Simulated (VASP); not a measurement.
# MgO (Fm-3m) in VASP: single point with PBE+D3(BJ)

Aim: the single point of MgO with PBE+D3(BJ).

All numbers are computed with VASP 6.6.1; they aren't measurements. Logs are shortened: lines on timing, memory, paths and dates and some standing lists are left out, and cuts for length are marked.

## (1) The cell of the first run

It takes space group Fm-3m (No. 225, cubic). Conventional cell: a = 4.249 Å, b = 4.249 Å, c = 4.249 Å, α = 90.00°, β = 90.00°, γ = 90.00°. Mg (site symmetry m-3m) has 6 O at 2.12 Å within 2.8 Å. O (site symmetry m-3m) has 6 Mg at 2.12 Å within 2.8 Å.

## (2) Single point, PBE+D3(BJ) (9.59 Å³/atom)

INCAR

```
PREC = Accurate
ENCUT = 840
EDIFF = 1E-6
ISMEAR = 0
SIGMA = 0.02
LREAL = F
LASPH = T
NELM = 120
ALGO = Normal
ISIF = 2
LWAVE = F
LCHARG = F
GGA = PE
IVDW = 12
NBANDS = 15
GGA_COMPAT = F
```

KPOINTS

```
Automatic mesh
0
Gamma
  10 10 10
```

POSCAR

```
MgO
1.0
    0.0000000000      2.1246614091      2.1246614091
    2.1246614091      0.0000000000      2.1246614091
    2.1246614091      2.1246614091      0.0000000000
Mg O
1 1
Direct
    0.0000000000      0.0000000000      0.0000000000
    0.5000000000      0.5000000000      0.5000000000
```

Potentials or basis: VASP PAW PBE potentials, release 64 (Mg_sv, O).

The run is started by

```
$ cat potpaw_PBE.64/Mg_sv/POTCAR potpaw_PBE.64/O/POTCAR > POTCAR
$ mpirun -np 1 vasp_std > vasp.out
```

OUTCAR:

```text
PREC = Accurate
   ENCUT = 840
   EDIFF = 1E-6
   ISMEAR = 0
   LREAL = F
   LASPH = T
   NELM = 120
   ISIF = 2
   GGA = PE
   IVDW = 12
 IVDW          = 12

 ion  position               nearest neighbor table
   1  0.000  0.000  0.000-   2 2.12   2 2.12   2 2.12   2 2.12   2 2.12   2 2.12
   2  0.500  0.500  0.500-   1 2.12   1 2.12   1 2.12   1 2.12   1 2.12   1 2.12

  LATTYP: Found a face centered cubic cell.
 ALAT       =     4.2493228182

  Lattice vectors:

 A1 = (   0.0000000000,   2.1246614091,   2.1246614091)
 A2 = (   2.1246614091,   0.0000000000,   2.1246614091)
 A3 = (   2.1246614091,   2.1246614091,   0.0000000000)

Analysis of symmetry for initial positions (statically):
=====================================================================
 Subroutine PRICEL returns:
 Original cell was already a primitive cell.

 Routine SETGRP: Setting up the symmetry group for a
 face centered cubic supercell.

 Subroutine GETGRP returns: Found 48 space group operations
 (whereof 48 operations were pure point group operations)
 out of a pool of 48 trial point group operations.

The static configuration has the point symmetry O_h .

Analysis of symmetry for dynamics (positions and initial velocities):
=====================================================================
 Subroutine PRICEL returns:
 Original cell was already a primitive cell.

 Routine SETGRP: Setting up the symmetry group for a
 face centered cubic supercell.

 Subroutine GETGRP returns: Found 48 space group operations
 (whereof 48 operations were pure point group operations)
 out of a pool of 48 trial point group operations.

The dynamic configuration has the point symmetry O_h .

 Subroutine INISYM returns: Found 48 space group operations
 (whereof 48 operations are pure point group operations),
 and found     1 'primitive' translations

----------------------------------------------------------------------------------------

                                     Primitive cell

  volume of cell :      19.1822

  direct lattice vectors                    reciprocal lattice vectors
     0.000000000  2.124661409  2.124661409    -0.235331615  0.235331615  0.235331615
     2.124661409  0.000000000  2.124661409     0.235331615 -0.235331615  0.235331615
     2.124661409  2.124661409  0.000000000     0.235331615  0.235331615 -0.235331615

  length of vectors
     3.004724980  3.004724980  3.004724980     0.407606313  0.407606313  0.407606313

  position of ions in fractional coordinates (direct lattice)
     0.000000000  0.000000000  0.000000000
     0.500000000  0.500000000  0.500000000

  ion indices of the primitive-cell ions
   primitive index   ion index
                 1           1
                 2           2

----------------------------------------------------------------------------------------

 KPOINTS: Automatic mesh

Automatic generation of k-mesh.
 Grid dimensions read from file:
 generate k-points for:   10   10   10

 Generating k-lattice:

  Cartesian coordinates                     Fractional coordinates (reciprocal lattice)
    -0.023533161  0.023533161  0.023533161     0.100000000  0.000000000  0.000000000
     0.023533161 -0.023533161  0.023533161     0.000000000  0.100000000  0.000000000
     0.023533161  0.023533161 -0.023533161     0.000000000  0.000000000  0.100000000

  Length of vectors
     0.040760631  0.040760631  0.040760631

  Shift w.r.t. Gamma in fractional coordinates (k-lattice)
     0.000000000  0.000000000  0.000000000

 Subroutine IBZKPT returns following result:
 ===========================================

 Found     47 irreducible k-points:

 Following reciprocal coordinates:
            Coordinates               Weight
  0.000000  0.000000  0.000000      1.000000
  0.100000  0.000000  0.000000      8.000000
  0.200000  0.000000  0.000000      8.000000
  0.300000  0.000000  0.000000      8.000000
  0.400000  0.000000  0.000000      8.000000
  0.500000  0.000000  0.000000      4.000000
[... 16 lines left out ...]
  0.300000  0.300000  0.000000      6.000000
  0.400000  0.300000  0.000000     24.000000
 [... further k-points ...]
   k-points           NKPTS =     47   k-points in BZ     NKDIM =     47   number of bands    NBANDS=     15
   number of dos      NEDOS =    301   number of ions     NIONS =      2
   total plane-waves  NPLWV =  21952
   dimension x,y,z NGX =    28 NGY =   28 NGZ =   28
   dimension x,y,z NGXF=    56 NGYF=   56 NGZF=   56
   ions per type =               1   1
   NGX,Y,Z   is equivalent  to a cutoff of  15.49, 15.49, 15.49 a.u.
   NGXF,Y,Z  is equivalent  to a cutoff of  30.98, 30.98, 30.98 a.u.
 SYSTEM =  unknown system
   PREC   = accura    normal or accurate (medium, high low for compatibility)
   ISTART =      0    job   : 0-new  1-cont  2-samecut
   ICHARG =      2    charge: 1-file 2-atom 10-const
   ISPIN  =      1    spin polarized calculation?
   LNONCOLLINEAR =      F non collinear calculations
   LSORBIT =      F    spin-orbit coupling
   LASPH  =      T    aspherical Exc in radial PAW
   ENCUT  =  840.0 eV  61.74 Ry    7.86 a.u.   7.10  7.10  7.10*2*pi/ulx,y,z
   NELM   =    120;   NELMIN=  2; NELMDL= -5     # of ELM steps
   EDIFF  = 0.1E-05   stopping-criterion for ELM
   LREAL  =      F    real-space projection
   EDIFFG = 0.1E-04   stopping-criterion for IOM
   NSW    =      0    number of steps for IOM
   IBRION =     -1    ionic relax: 0-MD 1-quasi-New 2-CG
   NFREE  =      0    steps in history (QN), initial steepest desc. (CG)
   ISIF   =      2    stress and relaxation
   ISYM   =      2    0-nonsym 1-usesym 2-fastsym
   POTIM  = 0.5000    time-step for ionic-motion
   TEBEG  =    0.0;   TEEND  =   0.0 temperature during run
   PSTRESS=    0.0 pullay stress
   NELECT =      16.0000    total number of electrons
   NUPDOWN=      -1.0000    fix difference up-down
   EMIN   =  10.00;   EMAX   =-10.00  energy-range for DOS
   EFERMI =   0.00;   METHOD = LEGACY
   ISMEAR =     0;   SIGMA  =   0.02  broadening in eV -4-tet -1-fermi 0-gaus
   EFERMI_NEDOS =   21; number of points for ismear=-14 and -15
   IALGO  =     38    algorithm
   IMIX   =      4    mixing-type and parameters
     AMIX     =   0.40;   BMIX     =  1.00
     AMIX_MAG =   1.60;   BMIX_MAG =  1.00
  volume/ion in A,a.u.               =       9.59        64.72
  Fermi-wavevector in a.u.,A,eV,Ry     =   1.541044  2.912151 32.311350  2.374817
  Thomas-Fermi vector in A             =   2.647046
   LORBIT       =      0    0 simple, 1 ext, 2 COOP (PROOUT), +10 PAW based schemes
   GGA     = PE    functional components
   LHFCALC =     F    Hartree Fock is set to
   AEXX    =    0.0000 exact exchange contribution
   IVDW    =    12    specifies the selected vdW correction
   LEPSILON=     F    determine dielectric tensor
   LRPA    =     F    only Hartree local field effects (RPA)
 non-spin polarized calculation
 Gauss-broadening in eV      SIGMA  =   0.02
  energy-cutoff  :      840.00
  volume of cell :       19.18
 maximum number of plane-waves:      1073
   NGX = 15   NGY = 15   NGZ = 15

 number of electron      15.9999997 magnetization

 Free energy of the ion-electron system (eV)
  ---------------------------------------------------
  ext. energy  EPLUGINS =         0.00000000
  ---------------------------------------------------
  free energy    TOTEN  =       -11.88445642 eV

  energy without entropy =      -11.88445642  energy(sigma->0) =      -11.88445642

 E-fermi :   2.9522     XC(G=0): -11.2588

 val. band max:        2.7282502521   @ k =   0.0000   0.0000   0.0000
 cond. band min:       7.2158257526   @ k =   0.0000   0.0000   0.0000
 fundamental gap:      4.4875755006
 Fermi energy:         2.9522478790

 k-point     1 :       0.0000    0.0000    0.0000
  band No.  band energies     occupation
      1     -69.6324      2.00000
      2     -36.3602      2.00000
      3     -36.3602      2.00000
      4     -36.3602      2.00000
      5     -14.3880      2.00000
      6       2.7283      2.00000
      7       2.7283      2.00000
      8       2.7283      2.00000
      9       7.2158      0.00000
     10      18.3838      0.00000
     11      18.3838      0.00000
     12      18.3838      0.00000
     13      22.2273      0.00000
     14      23.9786      0.00000
     15      23.9786      0.00000

 k-point     2 :       0.1000    0.0000    0.0000
  band No.  band energies     occupation
      1     -69.6316      2.00000
      2     -36.3676      2.00000
      3     -36.3610      2.00000
      4     -36.3610      2.00000
      5     -14.2845      2.00000
      6       2.0830      2.00000
      7       2.6636      2.00000
      8       2.6636      2.00000
      9       7.8465      0.00000
     10      17.1415      0.00000
     11      18.6141      0.00000
     12      18.6141      0.00000
     13      23.2227      0.00000
     14      23.2227      0.00000
     15      23.8383      0.00000

 k-point     3 :       0.2000    0.0000    0.0000
  band No.  band energies     occupation
      1     -69.6296      2.00000
      2     -36.3872      2.00000
      3     -36.3630      2.00000
      4     -36.3630      2.00000
      5     -14.0008      2.00000
      6       0.7905      2.00000
      7       2.4998      2.00000
      8       2.4998      2.00000
      9       9.0444      0.00000
     10      15.6223      0.00000
     11      19.0673      0.00000
     12      19.0673      0.00000
     13      22.5262      0.00000
     14      22.5262      0.00000
     15      24.6178      0.00000
[... 343 lines left out ...]
 k-point    23 :       0.3000    0.3000    0.0000
  band No.  band energies     occupation
      1     -69.6256      2.00000
      2     -36.4053      2.00000
      3     -36.3772      2.00000
      4     -36.3772      2.00000
      5     -13.4386      2.00000
      6      -0.3438      2.00000
      7       1.8232      2.00000
      8       1.8232      2.00000
      9      11.3193      0.00000
     10      13.1107      0.00000
     11      16.8957      0.00000
     12      20.3605      0.00000
     13      20.3605      0.00000
     14      26.5838      0.00000
     15      29.5942      0.00000

 k-point    24 :       0.4000    0.3000    0.0000
  band No.  band energies     occupation
      1     -69.6242      2.00000
      2     -36.4150      2.00000
      3     -36.3822      2.00000
      4     -36.3800      2.00000
      5     -13.2071      2.00000
      6      -0.7464      2.00000
      7       1.4697      2.00000
      8       1.6809      2.00000
      9      12.0598      0.00000
     10      12.8272      0.00000
     11      16.0735      0.00000
     12      20.5801      0.00000
     13      20.7808      0.00000
     14      27.2977      0.00000
     15      29.1995      0.00000

 [... further k-points ...]

------------------------ aborting loop because EDIFF is reached ----------------------------------------

 Edisp (eV)   -0.57049

 E8    (eV) :    -0.2234

  FORCE on cell =-STRESS in cart. coord.  units (eV):
  Direction    XX          YY          ZZ          XY          YZ          ZX
  --------------------------------------------------------------------------------------
  -------------------------------------------------------------------------------------
  Total      -0.52455    -0.52455    -0.52455    -0.00000     0.00000     0.00000
  in kB     -43.81263   -43.81263   -43.81263    -0.00000     0.00000     0.00000
  external pressure =      -43.81 kB  Pullay stress =        0.00 kB

 VOLUME and BASIS-vectors are now :
 -----------------------------------------------------------------------------
  energy-cutoff  :      840.00
  volume of cell :       19.18
      direct lattice vectors                 reciprocal lattice vectors
     0.000000000  2.124661409  2.124661409    -0.235331615  0.235331615  0.235331615
     2.124661409  0.000000000  2.124661409     0.235331615 -0.235331615  0.235331615
     2.124661409  2.124661409  0.000000000     0.235331615  0.235331615 -0.235331615

 POSITION                                       TOTAL-FORCE (eV/Angst)
 -----------------------------------------------------------------------------------
      0.00000      0.00000      0.00000         0.000000      0.000000     -0.000000
      2.12466      2.12466      2.12466         0.000000     -0.000000      0.000000
 -----------------------------------------------------------------------------------
    total drift:                                0.000000      0.000000      0.000000

  FREE ENERGIE OF THE ION-ELECTRON SYSTEM (eV)
  ---------------------------------------------------
  free  energy   TOTEN  =       -12.4549475558 eV

  energy  without entropy=      -12.4549475558  energy(sigma->0) =      -12.45494756
```

It took 17 s on 1 thread of Intel Xeon Platinum 8259CL at 2.50GHz (Skylake/Cascade Lake), shared host; peak memory 0.18 GiB.

What came out:

```yaml
Free_energy: -12.4549 eV
Pressure: -4.4 GPa
Band_gap_on_the_k_mesh: 4.49 eV
Dispersion_energy_per_atom: -0.285 eV
```

Caveat: the cell stands under tension. As with any semilocal functional, this PBE gap is likely too small.
